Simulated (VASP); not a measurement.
Wanted: the native input for a VASP 6.6.1 run.

* Task: single point
* Functional: PBE
* Potentials or basis: VASP PAW PBE potentials, release 64 (Pb_d, Te, O)
* Cutoff: 520 eV
* k mesh: 3 × 3 × 3
* Occupations: fermi-dirac, width 0.01 eV
* Spin: no spin polarisation
* Dipole correction: no
* Further INCAR settings: LREAL = Auto; ALGO = Normal; EDIFF = 1e-06; NBANDS = 182

The structure of TePb16O15 (a cell with a defect) lies in POSCAR:

```
TePb16O15
1.0
   -5.8931000000      5.4904000000      4.7528000000
    5.8931000000     -5.4904000000      4.7528000000
    5.8931000000      5.4904000000     -4.7528000000
Pb Te O
16 1 15
Direct
    0.6051092647      0.2737415979      0.6288508626
    0.1114432964      0.7423396775      0.6037829739
    0.1451742662      0.2204448745      0.1156191407
    0.6141519476      0.7498347670      0.1139867146
    0.4368140733      0.8290872457      0.4024562565
    0.8233690108      0.2156421831      0.4024562565
    0.8704272405      0.7510674027      0.8814275514
    0.3803601487      0.2610003109      0.8814275514
    0.6218690147      0.4878757827      0.3622602692
    0.1243844864      0.9903912544      0.3622602692
    0.1195553978      0.4790558973      0.8728468196
    0.6437909223      1.0032914218      0.8728468196
    0.3991810178      0.5136661305      0.6628471483
    0.8933626492      0.0116358703      0.6549985195
    0.8536571960      0.5055320059      0.1091892018
    0.3651340793     -0.0055465112      0.1095875681
    0.1341998615      0.4846213850      0.3688212465
    0.7108223436      0.1128966121      0.5737189557
    0.6533384128      0.5652080204      0.9685464332
    0.1578334209      0.0187712063      0.9266046272
    0.8254836134      0.4508249877      0.5337656497
    0.3329406620      0.9582820364      0.5337656497
    0.3361182673      0.4475364805      0.0288164791
    0.8312799985      0.9426982117      0.0288164791
    0.5891793638      0.8063138936      0.6414588249
    0.0851449313      0.3022794612      0.6414588249
    0.0808231567      0.8059037657      0.1289198346
    0.5730160689      0.2980966779      0.1289198346
    0.4227471442      0.1827065783      0.3554537225
    0.9063609115      0.6956500840      0.3520109955
    0.9437806468      0.1950545639      0.8888352108
    0.4091471851      0.7040961240      0.8632433092
```

One way to write it, as run:

INCAR

```
PREC     = Accurate       # precision mode
ENCUT    = 520            # plane-wave cutoff, eV
EDIFF    = 1E-6           # SCF threshold, eV
ISMEAR   = -1             # smearing method
SIGMA    = 0.01           # smearing width, eV
LREAL    = Auto         
LASPH    = T              # aspherical terms in the spheres
NELM     = 100            # most SCF steps
ALGO     = Normal         # electronic algorithm
ISIF     = 2              # what is computed and relaxed
LWAVE    = F              # write WAVECAR
LCHARG   = F              # write CHGCAR
GGA      = PE             # functional
NBANDS   = 182            # bands
```

KPOINTS

```
regular mesh
0
Gamma
  3 3 3
```

Potentials or basis: VASP PAW PBE potentials, release 64 (Pb_d, Te, O).

Command:

```sh
$ cat potpaw_PBE.64/Pb_d/POTCAR potpaw_PBE.64/Te/POTCAR potpaw_PBE.64/O/POTCAR > POTCAR
$ mpirun -np 1 vasp_std > vasp.out
```

It gave:

```json
{"Pressure": "5.5 GPa", "Largest force": "0.050 eV/Å", "Band gap on the k mesh": "1.24 eV"}
```

Caveat: spin-orbit coupling is left out, which moves the levels of the heavy elements.

Run time: 30 min on 1 thread of Intel(R) Xeon(R) 6975P-C (Granite Rapids), on a shared host, peak memory 1.1 GiB.
